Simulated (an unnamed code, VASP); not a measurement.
# Sn2PbO3 in VASP and in the unnamed code

```
CELL_PARAMETERS angstrom
-3.94635 0.00122 0.00851
0.01120 0.00018 -5.20275
0.00276 -11.66427 0.00034
ATOMIC_POSITIONS crystal
Sn 0.99882 0.79197 0.16373
Sn 0.50114 0.20807 0.33628
Sn 0.99888 0.79182 0.83626
Sn 0.50112 0.20808 0.66374
Pb 0.99889 0.73829 0.49999
Pb 0.50111 0.26174 0.99999
O 0.50025 0.98846 0.50000
O 0.99990 0.99873 0.32845
O 0.50002 0.00138 0.17155
O 0.99976 0.01156 0.00000
O 0.99992 0.99863 0.67157
O 0.50018 0.00127 0.82845
```

Change from the starting cell: cell x1, atoms moved at random (sigma 0.05 Å) and cell strained at random (1.5 %), then relaxed without symmetry.

Alike in both runs: functional PBE; k mesh 4 × 4 × 1; occupations gaussian, width 0.1 eV; no spin polarisation.

The unnamed code relaxed the structure, and its values are those at the end. VASP's run is a single point on that final structure, the one shown.

|  | VASP | unnamed code |
| --- | --- | --- |
| version | VASP 6.6.1 | unnamed code |
| potentials or method | VASP PAW PBE potentials, release 64 (Sn_d, Pb_d, O) | scalar-relativistic, plane waves, PAW |
| plane-wave cutoff (eV) | 600 | 420 |
| valence electrons in the cell | 120 | 120 |

VASP gave:

```
gap on the k mesh at the Fermi level (eV) : 1.57
least direct gap on the mesh (eV)         : 1.98
pressure (GPa)                            : 0.1
rms of the force components (eV/Å)        : 0.023
```

Task: Estimate the unnamed code's values.

Result: gap on the k mesh at the Fermi level (eV): 1.56; least direct gap on the mesh (eV): 2.00; pressure (GPa): 0.0; rms of the force components (eV/Å): 0.004.

With one functional, cell and mesh, what is left measures potentials, basis and numerics.

The k mesh is coarse, so the values compare programs but aren't converged. Neither program's run includes spin-orbit coupling.

Cost of the runs:

|  | VASP | unnamed code |
| --- | --- | --- |
| wall time | not given | 137 s |
| run on | 1 core | 1 thread |
| processor | virtual AMD Turin | AMD EPYC 7R43 (Zen 3) |
| launch command | `mpirun -np 1 vasp_std > vasp.out` | `dft run input.yaml --threads 1 --pin off --max-ram 2560MiB --backend cpu --events-out ev --progress --plain --runs-dir out` |

Each time is that of a single run on a host shared with other jobs, which can slow it. The unnamed code's time covers its whole relaxation, of 8 steps. The unnamed code was a development build. These times show the scale of the cost.
